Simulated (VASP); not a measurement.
Input of a VASP 6.6.1 run:

INCAR

```
PREC = Accurate
ENCUT = 400
EDIFF = 1E-6
ISMEAR = 1
SIGMA = 0.001
LREAL = False
LASPH = True
NELM = 120
ALGO = Normal
ISIF = 2
LWAVE = False
LCHARG = True
LDIPOL = True
IDIPOL = 3
DIPOL = 0.5 0.5 0.333
GGA = PS
LELF = True
LVHAR = True
LVACPOTAV = True
NBANDS = 16
GGA_COMPAT = False
NELMDL = -8
```

KPOINTS

```
Automatic mesh
0
Gamma
  6 6 1
```

Contents of POSCAR:

```
CdSe
1.0
    4.4131051849      0.0000000000      0.0000000000
   -2.2065525924      3.8218611997      0.0000000000
    0.0000000000      0.0000000000     24.6000000000
Cd Se
1 1
Direct
    0.3333333333      0.6666666667      0.3310589535
    0.6666666667      0.3333333333      0.3356077131
```

Potentials or basis: VASP PAW PBE potentials, release 64 (Cd, Se).

Launch:

```sh
$ cat potpaw_PBE.64/Cd/POTCAR potpaw_PBE.64/Se/POTCAR > POTCAR
$ mpirun -np 1 vasp_std > vasp.out
```

(1) Predict the largest force.

(2) Estimate the band gap on the k mesh.

## Answers

(1) 0.013 eV/Å.

(2) 1.09 eV (least direct gap 1.11 eV).

Caveat: the PAW data sets were made with another functional, which shifts forces and pressure a little.

The PBEsol single point behind this (2 atoms in its input) took 2.2 min (wall time) on one MPI rank of Intel Xeon 8481C. The host was shared with other jobs.
